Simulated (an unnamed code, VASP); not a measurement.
## LiCl in VASP and in the unnamed code

```
CELL_PARAMETERS angstrom
2.01335 0.00000 0.00000
0.00000 4.92654 0.00000
0.00000 0.00000 7.52277
ATOMIC_POSITIONS crystal
Li 0.00000 0.50000 0.76933
Li 0.00000 0.50000 0.23067
Cl 0.00000 0.00000 0.50000
Cl 0.00000 0.50000 0.50000
```

Alike in both runs: task relaxation of cell and atoms; functional PBE; k mesh 8 × 4 × 2; occupations gaussian, width 0.1 eV; no spin polarisation.

|  | VASP | unnamed code |
| --- | --- | --- |
| version | VASP 6.6.1 | unnamed code |
| potentials or method | VASP PAW PBE potentials, release 64 (Li_sv, Cl), cutoff 600 eV | scalar-relativistic, plane waves, PAW |
| valence electrons in the cell | 20 | 20 |

VASP gave:

- gap on the k mesh at the Fermi level, each at its own relaxed structure (eV): none
- relaxed volume (Å³/atom): 35.54
- relaxed cell length with the largest relative difference (Å): 2.858

Question: Which values does the unnamed code return?

Answer: gap on the k mesh at the Fermi level, each at its own relaxed structure (eV): none; relaxed volume (Å³/atom): 52.10; relaxed cell length with the largest relative difference (Å): 3.679.

A gap of «none» marks a metal or a gap that the smearing closes. One of these differences is far larger than is usual between the two programs; its cause wasn't traced.

The k mesh is coarse, so the values compare programs but aren't converged. Noted on VASP's run: the cutoff is short for stress, so the pressure is rough; the volume moved by over 15 %.

How long it took:

|  | VASP | unnamed code |
| --- | --- | --- |
| wall time | not given | 64 s |
| run on | 1 core | 1 thread |
| processor | AMD EPYC 7R13 | Arm Neoverse V2 |
| launch command | `mpirun -np 1 vasp_std > vasp.out` | `dft run input.yaml --threads 1 --pin off --max-ram 2048MiB --backend cpu --events-out ev --progress --plain --runs-dir out` |

Each run was timed once on a host shared with other jobs, which can slow it. The unnamed code's time covers its whole relaxation, of 23 steps. The unnamed code was a development build.
